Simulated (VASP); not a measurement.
# HCl in VASP: further runs

HCl is run at these levels: PBEsol; tasks: single point.

All numbers are computed with VASP 6.6.1; they aren't measurements. Logs are shortened: lines on timing, memory, paths and dates and some standing lists are left out, and cuts for length are marked.

## (1) The cell of the first run

The cell holds a disordered packing, 24 atoms: a = 8.197 Å, b = 8.197 Å, c = 8.197 Å, α = 90.00°, β = 90.00°, γ = 90.00°.

## (2) Single point, PBEsol

Contents of INCAR:

```
SYSTEM = HCl
ALGO = Normal
EDIFF = 1E-6
ENCUT = 400
GGA = PS
GGA_COMPAT = .FALSE.
ISIF = 2
ISMEAR = -1
LASPH = .TRUE.
LCHARG = .FALSE.
LREAL = .FALSE.
LWAVE = .FALSE.
NBANDS = 66
NELM = 120
PREC = Accurate
SIGMA = 0.02
```

Contents of KPOINTS:

```
k-points
0
G
  1 1 1
  0 0 0
```

Contents of POSCAR:

```
HCl
1.0
    8.1971830000      0.0000000000      0.0000000000
    0.0000000000      8.1971830000      0.0000000000
    0.0000000000      0.0000000000      8.1971830000
Cl H
12 12
Direct
    0.9926580875      0.1194922695      0.1424513763
    0.5838469142      0.1907850538      0.5788939932
    0.6808558501      0.5582527559      0.6091726877
    0.8433628967      0.7327639263      0.3053366016
    0.7880390129      0.9523515578      0.9025905607
    0.1089154652      0.3288324782      0.7433407306
    0.2380817898      0.7288723455     -0.0971187297
    0.4504840260      0.0910068739      0.0317792100
    0.7978350611      0.4454091119      1.0435414215
    0.0661080764     -0.1111967367      0.5934965707
    0.4113852283      0.8292848897      0.2977120311
    0.3950991456      0.3734331660      0.1992025797
    1.0567654766      0.2312501746      0.2321651231
    0.6137596294      0.0377080761      0.6227749216
    0.5422594567      0.6158701105      0.6767446817
    0.8530369518      0.7311048198      0.1420609983
    0.7511604901      1.1002316284      0.8331032746
    0.0000487973      0.1947498305      0.7313854040
    0.2557463948      0.8827056807     -0.0955328190
    0.4132761218      0.2013496588     -0.0623994853
    0.6826003519      0.3910245751      1.1387204604
    0.0159201033     -0.0558240557      0.4623051602
    0.5553859173      0.7743147859      0.3684558464
    0.3371524096      0.5150305904      0.2599673571
```

Potentials or basis: VASP PAW PBE potentials, release 64 (Cl, H).

The run is started by

```
> cat potpaw_PBE.64/Cl/POTCAR potpaw_PBE.64/H/POTCAR > POTCAR
> mpirun -np 1 vasp_gam > vasp.out
```

OUTCAR:

```text
SYSTEM = HCl
   EDIFF = 1E-6
   ENCUT = 400
   GGA = PS
   ISIF = 2
   ISMEAR = -1
   LASPH = .TRUE.
   LREAL = .FALSE.
   NELM = 120
   PREC = Accurate

 ion  position               nearest neighbor table
   1  0.993  0.119  0.142-  13 1.29
   2  0.584  0.191  0.579-  14 1.33
   3  0.681  0.558  0.609-  15 1.35
   4  0.843  0.733  0.305-  16 1.34
   5  0.788  0.952  0.903-  17 1.37
   6  0.109  0.329  0.743-  18 1.42
[... 16 lines left out ...]
  23  0.555  0.774  0.368-  11 1.39
  24  0.337  0.515  0.260-  12 1.35

  LATTYP: Found a simple cubic cell.
 ALAT       =     8.1971830000

  Lattice vectors:

 A1 = (   8.1971830000,   0.0000000000,   0.0000000000)
 A2 = (   0.0000000000,   8.1971830000,   0.0000000000)
 A3 = (   0.0000000000,   0.0000000000,   8.1971830000)

Analysis of symmetry for initial positions (statically):
=====================================================================
 Subroutine PRICEL returns:
 Original cell was already a primitive cell.

 Routine SETGRP: Setting up the symmetry group for a
 simple cubic supercell.

 Subroutine GETGRP returns: Found  1 space group operations
 (whereof  1 operations were pure point group operations)
 out of a pool of 48 trial point group operations.

The static configuration has the point symmetry C_1 .

Analysis of symmetry for dynamics (positions and initial velocities):
=====================================================================
 Subroutine PRICEL returns:
 Original cell was already a primitive cell.

 Routine SETGRP: Setting up the symmetry group for a
 simple cubic supercell.

 Subroutine GETGRP returns: Found  1 space group operations
 (whereof  1 operations were pure point group operations)
 out of a pool of 48 trial point group operations.

The dynamic configuration has the point symmetry C_1 .

 Subroutine INISYM returns: Found  1 space group operations
 (whereof  1 operations are pure point group operations),
 and found     1 'primitive' translations

----------------------------------------------------------------------------------------

                                     Primitive cell

  volume of cell :     550.7999

[... 107 lines left out ...]
   NELM   =    120;   NELMIN=  2; NELMDL= -5     # of ELM steps
   EDIFF  = 0.1E-05   stopping-criterion for ELM
   LREAL  =      F    real-space projection
   EDIFFG = 0.1E-04   stopping-criterion for IOM
   NSW    =      0    number of steps for IOM
   IBRION =     -1    ionic relax: 0-MD 1-quasi-New 2-CG
   NFREE  =      0    steps in history (QN), initial steepest desc. (CG)
   ISIF   =      2    stress and relaxation
   ISYM   =      2    0-nonsym 1-usesym 2-fastsym
   POTIM  = 0.5000    time-step for ionic-motion
   TEBEG  =    0.0;   TEEND  =   0.0 temperature during run
   PSTRESS=    0.0 pullay stress
   NELECT =      96.0000    total number of electrons
   NUPDOWN=      -1.0000    fix difference up-down
   EMIN   =  10.00;   EMAX   =-10.00  energy-range for DOS
   EFERMI =   0.00;   METHOD = LEGACY
   ISMEAR =    -1;   SIGMA  =   0.02  broadening in eV -4-tet -1-fermi 0-gaus
   EFERMI_NEDOS =   21; number of points for ismear=-14 and -15
   IALGO  =     38    algorithm
   IMIX   =      4    mixing-type and parameters
     AMIX     =   0.40;   BMIX     =  1.00
     AMIX_MAG =   1.60;   BMIX_MAG =  1.00
  volume/ion in A,a.u.               =      22.95       154.87
  Fermi-wavevector in a.u.,A,eV,Ry     =   0.914465  1.728089 11.377831  0.836247
  Thomas-Fermi vector in A             =   2.039095
   LORBIT       =      0    0 simple, 1 ext, 2 COOP (PROOUT), +10 PAW based schemes
   GGA     = PS    functional components
   LHFCALC =     F    Hartree Fock is set to
   AEXX    =    0.0000 exact exchange contribution
   IVDW    =     0    specifies the selected vdW correction
   LEPSILON=     F    determine dielectric tensor
   LRPA    =     F    only Hartree local field effects (RPA)
 non-spin polarized calculation
  energy-cutoff  :      400.00
  volume of cell :      550.80
 maximum number of plane-waves:      4970
 NGX is ok and might be reduce to    54

 number of electron      95.9999997 magnetization

 Free energy of the ion-electron system (eV)
  ---------------------------------------------------
  ext. energy  EPLUGINS =         0.00000000
  ---------------------------------------------------
  free energy    TOTEN  =       -72.73324495 eV

  energy without entropy =      -72.73324495  energy(sigma->0) =      -72.73324495

 E-fermi :  -2.1345     XC(G=0):  -6.5571

 val. band max:       -2.6829049890   @ k =   0.0000   0.0000   0.0000
 cond. band min:       1.7296562680   @ k =   0.0000   0.0000   0.0000
 fundamental gap:      4.4125612569
 Fermi energy:        -2.1344847018

 k-point     1 :       0.0000    0.0000    0.0000
  band No.  band energies     occupation
      1     -17.4862      2.00000
      2     -17.0682      2.00000
      3     -16.9443      2.00000
      4     -16.8564      2.00000
      5     -16.8133      2.00000
      6     -16.7302      2.00000
[... 52 lines left out ...]
     59       4.4052      0.00000
     60       4.5530      0.00000
 [bands above 60 left out]

------------------------ aborting loop because EDIFF is reached ----------------------------------------

  FORCE on cell =-STRESS in cart. coord.  units (eV):
  Direction    XX          YY          ZZ          XY          YZ          ZX
  --------------------------------------------------------------------------------------
  -------------------------------------------------------------------------------------
  Total       -2.5935223      1.5260475      3.3913686      0.1659439      0.6413330      0.7816389
  in kB       -7.5440869      4.4389959      9.8648773      0.4827007      1.8655217      2.2736459
  external PRESSURE =       2.2532621 kB  Pullay stress =       0.0000000 kB

 VOLUME and BASIS-vectors are now :
 -----------------------------------------------------------------------------
  energy-cutoff  :      400.00
  volume of cell :      550.80
      direct lattice vectors                 reciprocal lattice vectors
     8.197183000  0.000000000  0.000000000     0.121993129  0.000000000  0.000000000
     0.000000000  8.197183000  0.000000000     0.000000000  0.121993129  0.000000000
     0.000000000  0.000000000  8.197183000     0.000000000  0.000000000  0.121993129

 POSITION                                       TOTAL-FORCE (eV/Angst)
 -----------------------------------------------------------------------------------
      8.13700      0.97950      1.16770         0.236514     -0.160797      0.342825
      4.78590      1.56390      4.74530         0.306133     -1.120804      0.406652
      5.58110      4.57610      4.99350        -1.316646      0.785123      0.667686
      6.91320      6.00660      2.50290         0.073211      0.158857     -1.074857
      6.45970      7.80660      7.39870        -0.381916      1.182579     -1.231229
      0.89280      2.69550      6.09330        -1.609358     -1.901889     -0.197315
[... 16 lines left out ...]
      4.55260      6.34720      3.02030        -1.449249      0.543132     -0.925404
      2.76370      4.22180      2.13100         0.601297     -0.657569     -0.380866
 -----------------------------------------------------------------------------------
    total drift:                                0.000124     -0.000575      0.000782

  FREE ENERGIE OF THE ION-ELECTRON SYSTEM (eV)
  ---------------------------------------------------
  free  energy   TOTEN  =       -72.7332449518 eV

  energy  without entropy=      -72.7332449518  energy(sigma->0) =      -72.73324495
```

Wall time 43 s (1 thread of Intel Xeon 8481C, shared host); peak memory 0.37 GiB.

What came out:

- Free energy: -72.7332 eV
- Pressure: 0.2 GPa
- Largest force: 2.563 eV/Å

Forces in eV/Å, atoms in the order of the input:
```
Cl   0.237 -0.161  0.343
Cl   0.306 -1.121  0.407
Cl  -1.317  0.785  0.668
Cl   0.073  0.159 -1.075
Cl  -0.382  1.183 -1.231
Cl  -1.609 -1.902 -0.197
Cl  -0.119 -0.994  0.007
Cl   0.400 -2.138  0.904
Cl  -0.175 -0.136 -0.340
Cl   0.675 -0.512  1.656
Cl   1.568 -0.831  1.041
Cl  -0.780  1.558  0.924
H    0.232  0.158  0.100
H   -0.291  0.774 -0.344
H    1.175 -0.518 -0.470
H   -0.143 -0.032  1.157
H    0.288 -1.423  0.843
H    1.760  1.855  0.175
H    0.205  0.864  0.110
H   -0.618  1.661 -1.539
H   -0.028  0.175 -0.035
H   -0.606  0.710 -1.797
H   -1.449  0.543 -0.925
H    0.601 -0.658 -0.381
```

Caveat: the k points lie up to 0.77 Å⁻¹ apart; the atoms stand as in a frame of molecular dynamics; the PAW data sets were made with another functional, which shifts forces and pressure a little.

## (3) Single point, PBEsol

Contents of INCAR:

```
PREC = Accurate
ENCUT = 400
EDIFF = 1E-6
ISMEAR = -1
SIGMA = 0.02
LREAL = F
LASPH = T
NELM = 120
ALGO = Normal
ISIF = 2
LWAVE = F
LCHARG = T
GGA = PS
LELF = T
LVHAR = T
NBANDS = 66
GGA_COMPAT = F
```

Contents of KPOINTS:

```
regular mesh
0
Gamma
  1 1 1
```

Contents of POSCAR:

```
HCl
1.0
    8.1971830000      0.0000000000      0.0000000000
    0.0000000000      8.1971830000      0.0000000000
    0.0000000000      0.0000000000      8.1971830000
Cl H
12 12
Direct
    0.9866194277      0.1703146069      0.1539431290
    0.5963512099      0.1973116862      0.5633154707
    0.6547981178      0.6025972581      0.6039269832
    0.8364458863      0.7336544762      0.3143884918
    0.8233682230      0.9528639290      0.9313931384
    0.1337654655      0.3700173584      0.7598098030
    0.2414731988      0.7244683936     -0.1038527504
    0.4108118606      0.1254211355      0.0166520621
    0.7431333423      0.4284398677      1.0195697717
    0.0872982828     -0.0442713064      0.5737336839
    0.4564128921      0.8113275012      0.2760094535
    0.4082378056      0.4473732013      0.2160864287
    0.9730415925      0.2961749177      0.2485853982
    0.6575063653      0.0918120286      0.4569008646
    0.6313388392      0.5440283571      0.7486840296
    0.8071431369      0.6193347154      0.1936030951
    0.7086580841      1.0451273322      0.9871805961
    0.0649613410      0.2937960516      0.6557496642
    0.2778759484      0.9017122102     -0.0828333343
    0.3102773233      0.1663254316     -0.0936297262
    0.5906419315      0.4805553322      1.1330965772
   -0.0012199313      0.0711219940      0.4956824802
    0.5829685637      0.7383634109      0.3397508632
    0.4559737168      0.6178098012      0.1706927856
```

Potentials or basis: VASP PAW PBE potentials, release 64 (Cl, H).

The run is started by

```
> cat potpaw_PBE.64/Cl/POTCAR potpaw_PBE.64/H/POTCAR > POTCAR
> mpirun -np 1 vasp_gam > vasp.out
```

Run time: 62 s. Hardware: 1 thread of Intel Xeon (Emerald Rapids), shared host; peak memory 0.37 GiB.

It converged, with:

- Free energy: -72.0115 eV
- Pressure: 0.2 GPa
- Largest force: 3.527 eV/Å

Forces on the atoms (eV/Å):
```
Cl   0.272  0.130  0.779
Cl   0.433 -0.734 -0.759
Cl   0.082 -0.012  0.258
Cl   0.164 -0.967 -1.008
Cl  -0.167 -0.487 -0.487
Cl   1.708  1.795  2.510
Cl   0.568  3.052  0.325
Cl   0.425 -0.869  0.455
Cl  -1.337  1.293  1.083
Cl  -0.783  1.109 -0.665
Cl  -0.543  0.533 -0.405
Cl   0.613  1.452 -0.555
H    0.164  0.057 -0.103
H   -0.440  0.552  0.657
H   -0.056 -0.045  0.271
H    0.279  0.676  0.529
H   -0.052  0.081 -0.060
H   -1.614 -1.898 -2.395
H   -0.374 -2.958 -0.152
H   -0.684  0.635 -0.815
H    1.274 -1.581 -1.243
H    0.815 -1.146  0.532
H    0.600  0.116  0.310
H   -1.347 -0.783  0.940
```

Stress tensor (GPa, compression positive):
```
 0.58  0.08  1.03
 0.08 -0.54  0.16
 1.03  0.16  0.47
```

Levels at points of the mesh, in eV from the Fermi level:
```
           k point  band 44  band 45  band 46  band 47  band 48  band 49  band 50  band 51  band 52  band 53
(0.00, 0.00, 0.00)    -0.94    -0.93    -0.85    -0.81    -0.50     3.91     4.58     4.92     5.06     5.23
```

Caveat: the k points lie up to 0.77 Å⁻¹ apart; the PAW data sets were made with another functional, which shifts forces and pressure a little.

## (4) Single point, PBEsol

Contents of INCAR:

```
SYSTEM = HCl
PREC = Accurate
ENCUT = 400
EDIFF = 1E-6
ISMEAR = -1
SIGMA = 0.02
LREAL = .False.
LASPH = .True.
NELM = 120
ALGO = Normal
ISIF = 2
LWAVE = .False.
LCHARG = .True.
GGA = PS
LELF = .True.
LVHAR = .True.
NBANDS = 66
GGA_COMPAT = .False.
```

Contents of KPOINTS:

```
Automatic mesh
0
Gamma
  1 1 1
  0 0 0
```

Contents of POSCAR:

```
HCl
1.0
    8.1971830000      0.0000000000      0.0000000000
    0.0000000000      8.1971830000      0.0000000000
    0.0000000000      0.0000000000      8.1971830000
Cl H
12 12
Direct
    0.9923043075      0.1248599671      0.1466479399
    0.5821146118      0.1913950195      0.5775642681
    0.6741096301      0.5488226870      0.6193835126
    0.8269548209      0.7445484626      0.3145226842
    0.7993965732      0.9481671935      0.8889517289
    0.1220297266      0.3482171863      0.7543933080
    0.2427053294      0.7250173627     -0.0903237124
    0.4374551599      0.0909946746      0.0376470795
    0.8021536179      0.4475195930      1.0315494969
    0.0651321314     -0.1096718226      0.6063302478
    0.4166431322      0.8347623812      0.2782297284
    0.3976732007      0.3952089395      0.2033869440
    1.0658905626      0.2570639206      0.1990805866
    0.6393537878      0.0519202755      0.5268761232
    0.5116635800      0.5864575672      0.6362185644
    0.8303218313      0.7533441671      0.1535771496
    0.6905177059      1.0677936555      0.8749469177
    0.0576173546      0.2025451914      0.7665194250
    0.2758630617      0.8811075707     -0.0677793823
    0.3927568776      0.1888331638     -0.0804056711
    0.6612027571      0.4173750909      1.0973403912
    0.0514567016     -0.0914826471      0.4497642666
    0.5543123778      0.8295654739      0.3662233721
    0.3709323069      0.5468463983      0.2309207932
```

The run is started by

```
> cat potpaw_PBE.64/Cl/POTCAR potpaw_PBE.64/H/POTCAR > POTCAR
> mpirun -np 1 vasp_gam > vasp.out
```

Run time: 50 s. Hardware: 1 thread of Intel Xeon 8481C, shared host; peak memory 0.37 GiB.

The run converged. Its results:

- Free energy: -73.4445 eV
- Pressure: 0.3 GPa
- Largest force: 2.169 eV/Å

Forces on the atoms (eV/Å):
```
Cl   0.580  0.381  0.473
Cl   0.167 -0.662 -0.168
Cl  -1.984  0.809  0.337
Cl   0.061  0.107 -0.566
Cl  -0.665  0.311 -0.301
Cl  -0.031 -0.383  0.061
Cl   0.039  0.301  0.192
Cl  -0.245 -0.045 -0.887
Cl  -0.036  0.127 -0.266
Cl   0.181  0.092 -0.244
Cl   0.646 -0.282  0.927
Cl  -0.039 -0.208  0.067
H   -0.147 -0.431 -0.082
H   -0.158  0.279  0.176
H    1.883 -0.402 -0.129
H   -0.118  0.015  0.510
H    0.516 -0.633  0.189
H    0.100  0.287 -0.057
H    0.063 -0.430 -0.001
H    0.030 -0.012  0.145
H   -0.169  0.057  0.146
H   -0.026  0.092 -0.034
H   -0.653 -0.188 -0.662
H    0.004  0.817  0.171
```

Stress tensor (GPa, compression positive):
```
-0.73  0.19 -0.01
 0.19  0.97  0.16
-0.01  0.16  0.55
```

Levels at points of the mesh, in eV from the Fermi level:
```
           k point  band 45  band 46  band 47  band 48  band 49  band 50  band 51  band 52
(0.00, 0.00, 0.00)    -0.94    -0.89    -0.80    -0.53     4.07     4.97     5.30     5.55
```

Caveat: the k points lie up to 0.77 Å⁻¹ apart; the atoms stand as in a frame of molecular dynamics; the PAW data sets were made with another functional, which shifts forces and pressure a little.

## (5) Single point, PBEsol

Contents of INCAR:

```
SYSTEM = HCl
PREC = Accurate
ENCUT = 400
EDIFF = 1E-6
ISMEAR = -1
SIGMA = 0.02
LREAL = .FALSE.
LASPH = .TRUE.
NELM = 120
ALGO = Normal
ISIF = 2
LWAVE = .FALSE.
LCHARG = .TRUE.
GGA = PS
LELF = .TRUE.
LVHAR = .TRUE.
NBANDS = 66
GGA_COMPAT = .FALSE.
```

Contents of KPOINTS:

```
regular mesh
0
G
  1 1 1
  0 0 0
```

Contents of POSCAR:

```
HCl
1.0
    8.1971830000      0.0000000000      0.0000000000
    0.0000000000      8.1971830000      0.0000000000
    0.0000000000      0.0000000000      8.1971830000
Cl H
12 12
Direct
    0.9834232077      0.1879426139      0.1978362567
    0.6063302478      0.1836972531      0.5359036147
    0.6084285297      0.6270568804      0.6129666740
    0.8672613506      0.7132328264      0.3018110002
    0.8146335150      0.9336378119      0.9219508702
    0.1406214794      0.3606848841      0.7518680503
    0.2453525803      0.7352647855     -0.0835164958
    0.3917565339      0.1335336786     -0.0258137460
    0.7243951977      0.4301843694      1.0023687406
    0.0985094514      0.0039159794      0.5772714846
    0.4912053324      0.8239537900      0.2920759485
    0.3878649531      0.4642082530      0.2026061880
    1.0306711464      0.3347369456      0.1636415827
    0.5640962267      0.0473821312      0.4447259504
    0.7154775000      0.5759905568      0.7154775000
    0.8427041338      0.5965707976      0.1976166690
    0.6650943379      0.9970498402      0.9349431384
    0.1643369436      0.2136099682      0.6650089427
    0.2585278382      0.8762644435     -0.0238252580
    0.3125219969      0.2549412402     -0.0967527503
    0.5873603163      0.4553637512      1.0745398755
    0.0601548117      0.0211170106      0.4206811047
    0.6220307635      0.7475128956      0.2759606562
    0.4200467404      0.6239948529      0.2686654671
```

The run is started by

```
> cat potpaw_PBE.64/Cl/POTCAR potpaw_PBE.64/H/POTCAR > POTCAR
> mpirun -np 1 vasp_gam > vasp.out
```

Run time: 89 s. Hardware: 1 thread of Intel Xeon 8481C, shared host; peak memory 0.37 GiB.

The run converged. Its results:

```yaml
Free_energy: -73.7803 eV
Pressure: 0.6 GPa
Largest_force: 2.853 eV/Å
```

Forces on the atoms (eV/Å):
```
Cl   0.040 -0.076 -0.015
Cl  -0.522 -1.585 -1.125
Cl  -0.247  0.032  0.012
Cl   0.346  0.053  0.223
Cl  -1.024  0.268  0.016
Cl   0.396 -0.960 -0.577
Cl  -0.219 -1.115 -0.508
Cl   0.236 -0.256  0.282
Cl   1.473  0.002 -0.732
Cl  -0.052 -0.426 -0.619
Cl  -2.260  1.727  0.231
Cl  -0.063  0.902  0.802
H    0.156 -0.097  0.159
H    0.524  1.583  1.110
H    0.143 -0.107  0.264
H   -0.085 -0.324 -0.473
H    0.926 -0.286 -0.190
H   -0.479  1.253  0.599
H    0.104  1.210  0.369
H   -0.203  0.041 -0.250
H   -1.189  0.139  0.601
H    0.211  0.328  0.593
H    2.363 -0.771 -0.068
H   -0.574 -1.533 -0.702
```

Stress tensor (GPa, compression positive):
```
 1.42 -0.48 -0.28
-0.48  0.22 -0.54
-0.28 -0.54  0.08
```

Levels at points of the mesh, in eV from the Fermi level:
| k point | band 45 | band 46 | band 47 | band 48 | band 49 | band 50 | band 51 | band 52 |
| --- | --- | --- | --- | --- | --- | --- | --- | --- |
| (0.00, 0.00, 0.00) | -0.64 | -0.57 | -0.50 | -0.48 | 4.48 | 5.34 | 5.59 | 5.96 |

Caveat: the k points lie up to 0.77 Å⁻¹ apart; the PAW data sets were made with another functional, which shifts forces and pressure a little.

## (6) Summary

| cell | pressure (GPa) | largest force (eV/Å) |
| --- | --- | --- |
| as given, atomic positions A | 0.2 | 2.56 |
| as given, atomic positions B | 0.2 | 3.53 |
| as given, atomic positions C | 0.3 | 2.17 |
| as given, atomic positions D | 0.6 | 2.85 |

Alike in all rows: task single point; level PBEsol; potentials or basis VASP PAW PBE potentials, release 64 (Cl, H); no spin polarisation; k mesh 1 × 1 × 1; cutoff (eV) 400; smearing fermi-dirac 0.02 eV.

Caveats: all runs use coarse meshes; the PAW data sets were made with another functional, which shifts forces and pressure a little; the atoms stand as in a frame of molecular dynamics (at least some runs).

Total energies depend on the potentials used, so only differences within one code and one set of settings carry meaning.
